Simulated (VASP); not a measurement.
## Cs: single point with RPBE

Crystal: Cs.

```
Cs
1.0
    -2.82144    2.82144    4.11978
     2.82144   -2.82144    4.11978
     2.82144    2.82144   -4.11978
Cs
1
Direct
  0.00000 0.00000 0.00000
```

| Property | Result |
| --- | --- |
| Program | VASP 6.6.1 |
| Task | single point |
| Functional | RPBE |
| Potentials or basis | VASP PAW PBE potentials, release 64 (Cs_sv) |
| Cutoff | 520 eV |
| k mesh | 7 × 7 × 7 |
| Occupations | fermi-dirac, width 0.05 eV |
| Spin | no spin polarisation |

```json
{"Pressure": "0.0 GPa", "Band gap on the k mesh": "zero (an odd number of electrons rules out a gap without spin polarisation)"}
```

Levels at points of the mesh, in eV from the Fermi level:
```
           k point  band 2  band 3  band 4  band 5  band 6  band 7  band 8  band 9
(0.00, 0.00, 0.00)  -10.80  -10.80  -10.80   -1.57    2.30    2.39    2.39    3.23
```

It took 49 s on 1 thread of Intel(R) Xeon(R) Platinum 8259CL CPU @ 2.50GHz (Skylake/Cascade Lake), with other jobs on the host, peak memory 0.31 GiB.

Caveat: the PAW data sets were made with another functional, which shifts forces and pressure a little; spin-orbit coupling is left out, which moves the levels of the heavy elements.
